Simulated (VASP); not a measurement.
# PbO (P4/nmm) in VASP: notebook

Runs on PbO. Level: HSE06. Tasks: single point.

Program: VASP 6.6.1. These are calculated values, not measurements. Logs are shortened: lines on timing, memory, paths and dates and some standing lists are left out, and cuts for length are marked.

## (1) The cell of the first run

Symmetry: P4/nmm, No. 129, tetragonal system. Conventional cell: a = 3.838 Å, b = 3.838 Å, c = 5.301 Å, α = 90.00°, β = 90.00°, γ = 90.00°. Within 3.0 Å of Pb (site symmetry 4mm) lie 4 O at 2.28 Å. O (site symmetry -4m2) has 4 Pb at 2.28 Å and 4 O at 2.71 Å within 3.0 Å.

## (2) Single point, HSE06 (epitaxial xy strain -3.6%)

File POSCAR:

```
PbO
1.0
    3.8383034800      0.0000000000      0.0000000000
    0.0000000000      3.8383034800      0.0000000000
    0.0000000000      0.0000000000      5.3007733193
Pb O
2 2
Direct
    0.0000000000      0.5000000000      0.2334721200
    0.5000000000      0.0000000000      0.7665278800
    0.0000000000      0.0000000000      0.0000000000
    0.5000000000      0.5000000000      0.0000000000
```

File INCAR.step1:

```
SYSTEM = PbO
PREC = Accurate
ENCUT = 520
EDIFF = 1E-5
ISMEAR = 0
SIGMA = 0.01
LREAL = .FALSE.
LASPH = .TRUE.
NELM = 60
ALGO = Normal
ISIF = 2
LWAVE = .TRUE.
LCHARG = .FALSE.
GGA = PE
NBANDS = 28
KPAR = 2
```

File INCAR.step2:

```
SYSTEM = PbO
PREC = Accurate
ENCUT = 520
EDIFF = 1E-7
ISMEAR = 0
SIGMA = 0.01
LREAL = .FALSE.
LASPH = .TRUE.
NELM = 60
ALGO = Normal
ISIF = 2
LWAVE = .FALSE.
LCHARG = .FALSE.
GGA = PE
LHFCALC = .TRUE.
HFSCREEN = 0.2079
PRECFOCK = Normal
ISTART = 1
NBANDS = 28
KPAR = 2
```

File KPOINTS:

```
Automatic mesh
0
G
  4 4 4
  0 0 0
```

Potentials or basis: VASP PAW PBE potentials, release 64 (Pb_d, O).

Launch:

```sh
$ cat potpaw_PBE.64/Pb_d/POTCAR potpaw_PBE.64/O/POTCAR > POTCAR
$ cp INCAR.step1 INCAR
$ mpirun -np 2 vasp_std > vasp.out
$ cp INCAR.step2 INCAR
$ mpirun -np 2 vasp_std > vasp.out
```

OUTCAR:

```text
SYSTEM = PbO
   PREC = Accurate
   ENCUT = 520
   EDIFF = 1E-7
   ISMEAR = 0
   LREAL = .FALSE.
   LASPH = .TRUE.
   NELM = 60
   ISIF = 2
   GGA = PE
   LHFCALC = .TRUE.
   HFSCREEN = 0.2079
   PRECFOCK = Normal
   ISTART = 1

 ion  position               nearest neighbor table
   1  0.000  0.500  0.233-   3 2.28   4 2.28   3 2.28   4 2.28   2 3.67   2 3.67   2 3.67   2 3.67
                             2 3.92   2 3.92   2 3.92   2 3.92
   2  0.500  0.000  0.767-   3 2.28   4 2.28   4 2.28   3 2.28   1 3.67   1 3.67   1 3.67   1 3.67
                             1 3.92   1 3.92   1 3.92   1 3.92
   3  0.000  0.000  0.000-   1 2.28   2 2.28   1 2.28   2 2.28
   4  0.500  0.500  0.000-   1 2.28   2 2.28   2 2.28   1 2.28

  LATTYP: Found a simple tetragonal cell.
 ALAT       =     3.8383034800
 C/A-ratio  =     1.3810198560

  Lattice vectors:

 A1 = (   3.8383034800,   0.0000000000,   0.0000000000)
 A2 = (   0.0000000000,   3.8383034800,   0.0000000000)
 A3 = (   0.0000000000,   0.0000000000,   5.3007733193)

Analysis of symmetry for initial positions (statically):
=====================================================================
 Subroutine PRICEL returns:
 Original cell was already a primitive cell.

 Routine SETGRP: Setting up the symmetry group for a
 simple tetragonal supercell.

 Subroutine GETGRP returns: Found 16 space group operations
 (whereof  8 operations were pure point group operations)
 out of a pool of 16 trial point group operations.

The static configuration has the point symmetry D_2d.
 The point group associated with its full space group is D_4h.

Analysis of symmetry for dynamics (positions and initial velocities):
=====================================================================
 Subroutine PRICEL returns:
 Original cell was already a primitive cell.

 Routine SETGRP: Setting up the symmetry group for a
 simple tetragonal supercell.

 Subroutine GETGRP returns: Found 16 space group operations
 (whereof  8 operations were pure point group operations)
 out of a pool of 16 trial point group operations.

The dynamic configuration has the point symmetry D_2d.
 The point group associated with its full space group is D_4h.

 Subroutine INISYM returns: Found 16 space group operations
 (whereof  8 operations are pure point group operations),
 and found     1 'primitive' translations

----------------------------------------------------------------------------------------

                                     Primitive cell

  volume of cell :      78.0940

  direct lattice vectors                    reciprocal lattice vectors
     3.838303480  0.000000000  0.000000000     0.260531770  0.000000000  0.000000000
     0.000000000  3.838303480  0.000000000     0.000000000  0.260531770  0.000000000
     0.000000000  0.000000000  5.300773319     0.000000000  0.000000000  0.188651719

  length of vectors
     3.838303480  3.838303480  5.300773319     0.260531770  0.260531770  0.188651719

  position of ions in fractional coordinates (direct lattice)
     0.000000000  0.500000000  0.233472120
     0.500000000  0.000000000  0.766527880
     0.000000000  0.000000000  0.000000000
     0.500000000  0.500000000  0.000000000

  ion indices of the primitive-cell ions
   primitive index   ion index
                 1           1
                 2           2
                 3           3
                 4           4

----------------------------------------------------------------------------------------

 KPOINTS: Automatic mesh

Automatic generation of k-mesh.
 Grid dimensions read from file:
 generate k-points for:    4    4    4

 Generating k-lattice:

  Cartesian coordinates                     Fractional coordinates (reciprocal lattice)
     0.065132943  0.000000000  0.000000000     0.250000000  0.000000000  0.000000000
     0.000000000  0.065132943  0.000000000     0.000000000  0.250000000  0.000000000
     0.000000000  0.000000000  0.047162930     0.000000000  0.000000000  0.250000000

  Length of vectors
     0.065132943  0.065132943  0.047162930

  Shift w.r.t. Gamma in fractional coordinates (k-lattice)
     0.000000000  0.000000000  0.000000000

 Subroutine IBZKPT returns following result:
 ===========================================

 Found     18 irreducible k-points:

 Following reciprocal coordinates:
            Coordinates               Weight
  0.000000  0.000000  0.000000      1.000000
  0.250000  0.000000  0.000000      4.000000
  0.500000  0.000000  0.000000      2.000000
  0.250000  0.250000  0.000000      4.000000
  0.500000  0.250000  0.000000      4.000000
  0.500000  0.500000  0.000000      1.000000
[... 10 lines left out ...]
  0.500000  0.250000  0.500000      4.000000
  0.500000  0.500000  0.500000      1.000000
   k-points           NKPTS =     18   k-points in BZ     NKDIM =     64   number of bands    NBANDS=     28
   number of dos      NEDOS =    301   number of ions     NIONS =      4
   total plane-waves  NPLWV =  36000
   dimension x,y,z NGX =    30 NGY =   30 NGZ =   40
   dimension x,y,z NGXF=    60 NGYF=   60 NGZF=   80
   ions per type =               2   2
   NGX,Y,Z   is equivalent  to a cutoff of  12.99, 12.99, 12.55 a.u.
   NGXF,Y,Z  is equivalent  to a cutoff of  25.99, 25.99, 25.09 a.u.
 SYSTEM =  PbO
   PREC   = accura    normal or accurate (medium, high low for compatibility)
   ISTART =      1    job   : 0-new  1-cont  2-samecut
   ICHARG =      0    charge: 1-file 2-atom 10-const
   ISPIN  =      1    spin polarized calculation?
   LNONCOLLINEAR =      F non collinear calculations
   LSORBIT =      F    spin-orbit coupling
   LASPH  =      T    aspherical Exc in radial PAW
   ENCUT  =  520.0 eV  38.22 Ry    6.18 a.u.   7.14  7.14  9.86*2*pi/ulx,y,z
   NELM   =     60;   NELMIN=  2; NELMDL=  0     # of ELM steps
   EDIFF  = 0.1E-06   stopping-criterion for ELM
   LREAL  =      F    real-space projection
   EDIFFG = 0.1E-05   stopping-criterion for IOM
   NSW    =      0    number of steps for IOM
   IBRION =     -1    ionic relax: 0-MD 1-quasi-New 2-CG
   NFREE  =      0    steps in history (QN), initial steepest desc. (CG)
   ISIF   =      2    stress and relaxation
   ISYM   =      3    0-nonsym 1-usesym 2-fastsym
   POTIM  = 0.5000    time-step for ionic-motion
   TEBEG  =    0.0;   TEEND  =   0.0 temperature during run
   PSTRESS=    0.0 pullay stress
   NELECT =      40.0000    total number of electrons
   NUPDOWN=      -1.0000    fix difference up-down
   EMIN   =  10.00;   EMAX   =-10.00  energy-range for DOS
   EFERMI =   0.00;   METHOD = LEGACY
   ISMEAR =     0;   SIGMA  =   0.01  broadening in eV -4-tet -1-fermi 0-gaus
   EFERMI_NEDOS =   21; number of points for ismear=-14 and -15
   IALGO  =     38    algorithm
   IMIX   =      1    mixing-type and parameters
     AMIX     =   0.40;   BMIX     =  1.00
     AMIX_MAG =   1.60;   BMIX_MAG =  1.00
  volume/ion in A,a.u.               =      19.52       131.75
  Fermi-wavevector in a.u.,A,eV,Ry     =   1.309852  2.475261 23.343681  1.715712
  Thomas-Fermi vector in A             =   2.440422
   LORBIT       =      0    0 simple, 1 ext, 2 COOP (PROOUT), +10 PAW based schemes
   GGA     = PE    functional components
   LHFCALC =     T    Hartree Fock is set to
   PRECFOCK=normal    Normal, Fast or Accurate (Low or Medium for compatibility)
   ENCUT4O =  -1.0   cutoff for four orbital integrals eV
   NKREDX  =     1    reduce k-point grid by
   NKREDY  =     1    reduce k-point grid by
   NKREDZ  =     1    reduce k-point grid by
   AEXX    =    0.2500 exact exchange contribution
   HFSCREEN=    0.2079 screening length (either q_TF or 0.3 A-1)
   HFSCREENC=   0.2079 screening length for correlation (either q_TF or 0.3 A-1)
   ENCUTFOCK=  -1.0 apply spherical cutoff to Coloumb kernel
   IVDW    =     0    specifies the selected vdW correction
   LEPSILON=     F    determine dielectric tensor
   LRPA    =     F    only Hartree local field effects (RPA)
 non-spin polarized calculation
 Gauss-broadening in eV      SIGMA  =   0.01
  energy-cutoff  :      520.00
  volume of cell :       78.09
 maximum number of plane-waves:      2120
 NGX is ok and might be reduce to    30

 number of electron      40.0000006 magnetization

 Free energy of the ion-electron system (eV)
  ---------------------------------------------------
  ext. energy  EPLUGINS =         0.00000000
  ---------------------------------------------------
  free energy    TOTEN  =       -26.37799822 eV

  energy without entropy =      -26.37799822  energy(sigma->0) =      -26.37799822

 E-fermi :   5.2653     XC(G=0):  -8.1742

 val. band max:        5.1326659775   @ k =   0.0000   0.0000   0.0000
 cond. band min:       6.7960679676   @ k =   0.5000   0.5000   0.0000
 fundamental gap:      1.6634019901
 Fermi energy:         5.2653447381

 k-point     1 :       0.0000    0.0000    0.0000
  band No.  band energies     occupation
      1     -16.0181      2.00000
      2     -15.0948      2.00000
      3     -12.7373      2.00000
      4     -12.7308      2.00000
      5     -12.7308      2.00000
      6     -12.6272      2.00000
[... 20 lines left out ...]
     27      13.5173      0.00000
     28      14.0735      0.00000

 k-point     2 :       0.2500    0.0000    0.0000
  band No.  band energies     occupation
      1     -15.8480      2.00000
      2     -15.2020      2.00000
      3     -12.7093      2.00000
      4     -12.7005      2.00000
      5     -12.6843      2.00000
      6     -12.5709      2.00000
[... 20 lines left out ...]
     27      14.1438      0.00000
     28      17.6095      0.00000

 k-point     3 :       0.5000    0.0000    0.0000
  band No.  band energies     occupation
      1     -15.4972      2.00000
      2     -15.4972      2.00000
      3     -12.6610      2.00000
      4     -12.6610      2.00000
      5     -12.6354      2.00000
      6     -12.6354      2.00000
[... 20 lines left out ...]
     27      15.5018      0.00000
     28      15.5018      0.00000

 k-point     4 :       0.2500    0.2500    0.0000
  band No.  band energies     occupation
      1     -15.7231      2.00000
      2     -15.2740      2.00000
      3     -12.6940      2.00000
      4     -12.6451      2.00000
      5     -12.6388      2.00000
      6     -12.5829      2.00000
[... 20 lines left out ...]
     27      14.9938      0.00000
     28      15.9992      0.00000

 k-point     5 :       0.5000    0.2500    0.0000
  band No.  band energies     occupation
      1     -15.4766      2.00000
      2     -15.4766      2.00000
      3     -12.6186      2.00000
      4     -12.6186      2.00000
      5     -12.6176      2.00000
      6     -12.6176      2.00000
[... 20 lines left out ...]
     27      14.7244      0.00000
     28      14.7244      0.00000

 k-point     6 :       0.5000    0.5000    0.0000
  band No.  band energies     occupation
      1     -15.4613      2.00000
      2     -15.4613      2.00000
      3     -12.6386      2.00000
      4     -12.6386      2.00000
      5     -12.5337      2.00000
      6     -12.5337      2.00000
[... 277 lines left out ...]
      5     -12.6558      2.00000
      6     -12.6558      2.00000
[... 20 lines left out ...]
     27      15.3781      0.00000
     28      15.3781      0.00000

 k-point    16 :       0.2500    0.2500    0.5000
  band No.  band energies     occupation
      1     -15.7227      2.00000
      2     -15.2724      2.00000
      3     -12.6830      2.00000
      4     -12.6552      2.00000
      5     -12.6353      2.00000
      6     -12.5701      2.00000
[... 20 lines left out ...]
     27      16.0341      0.00000
     28      17.3810      0.00000

 k-point    17 :       0.5000    0.2500    0.5000
  band No.  band energies     occupation
      1     -15.4788      2.00000
      2     -15.4788      2.00000
      3     -12.6442      2.00000
      4     -12.6442      2.00000
      5     -12.6004      2.00000
      6     -12.6004      2.00000
[... 20 lines left out ...]
     27      16.3794      0.00000
     28      16.3794      0.00000

 k-point    18 :       0.5000    0.5000    0.5000
  band No.  band energies     occupation
      1     -15.4593      2.00000
      2     -15.4593      2.00000
      3     -12.6058      2.00000
      4     -12.6058      2.00000
      5     -12.5394      2.00000
      6     -12.5394      2.00000
[... 20 lines left out ...]
     27      16.1088      0.00000
     28      16.1088      0.00000

------------------------ aborting loop because EDIFF is reached ----------------------------------------

  FORCE on cell =-STRESS in cart. coord.  units (eV):
  Direction    XX          YY          ZZ          XY          YZ          ZX
  --------------------------------------------------------------------------------------
  -------------------------------------------------------------------------------------
  Total        2.7230862      2.7230862      0.3278476      0.0000000     -0.0000000      0.0000000
  in kB       55.8668409     55.8668409      6.7261216      0.0000000     -0.0000000      0.0000000
  external PRESSURE =      39.4866011 kB  Pullay stress =       0.0000000 kB

 VOLUME and BASIS-vectors are now :
 -----------------------------------------------------------------------------
  energy-cutoff  :      520.00
  volume of cell :       78.09
      direct lattice vectors                 reciprocal lattice vectors
     3.838303480  0.000000000  0.000000000     0.260531770  0.000000000  0.000000000
     0.000000000  3.838303480  0.000000000     0.000000000  0.260531770  0.000000000
     0.000000000  0.000000000  5.300773319     0.000000000  0.000000000  0.188651719

 POSITION                                       TOTAL-FORCE (eV/Angst)
 -----------------------------------------------------------------------------------
      0.00000      1.91915      1.23758         0.000000     -0.000000     -0.213792
      1.91915      0.00000      4.06319         0.000000      0.000000      0.213792
      0.00000      0.00000      0.00000         0.000000     -0.000000      0.000000
      1.91915      1.91915      0.00000         0.000000     -0.000000      0.000000
 -----------------------------------------------------------------------------------
    total drift:                                0.000000     -0.000000     -0.000000

  FREE ENERGIE OF THE ION-ELECTRON SYSTEM (eV)
  ---------------------------------------------------
  free  energy   TOTEN  =       -26.3779982180 eV

  energy  without entropy=      -26.3779982180  energy(sigma->0) =      -26.37799822
```

Run time: 31 min. Hardware: 2 MPI ranks of Intel Xeon 6975P-C (Granite Rapids), shared host; peak memory 0.32 GiB.

Results:

* Free energy: -26.3780 eV
* Pressure: 3.9 GPa
* Largest force: 0.214 eV/Å
* Band gap on the k mesh: 1.66 eV (least direct gap 3.17 eV)

Forces on the atoms (eV/Å):
```
Pb   0.000  0.000 -0.214
Pb   0.000  0.000  0.214
O    0.000  0.000  0.000
O    0.000  0.000  0.000
```

Caveat: the cell differs from its parent crystal (epitaxial xy strain -3.6%); the cell stands under pressure; the PAW data sets were made with another functional, which shifts forces and pressure a little; spin-orbit coupling is left out, which moves the levels of the heavy elements.

(Continued in part 2 of 2.)
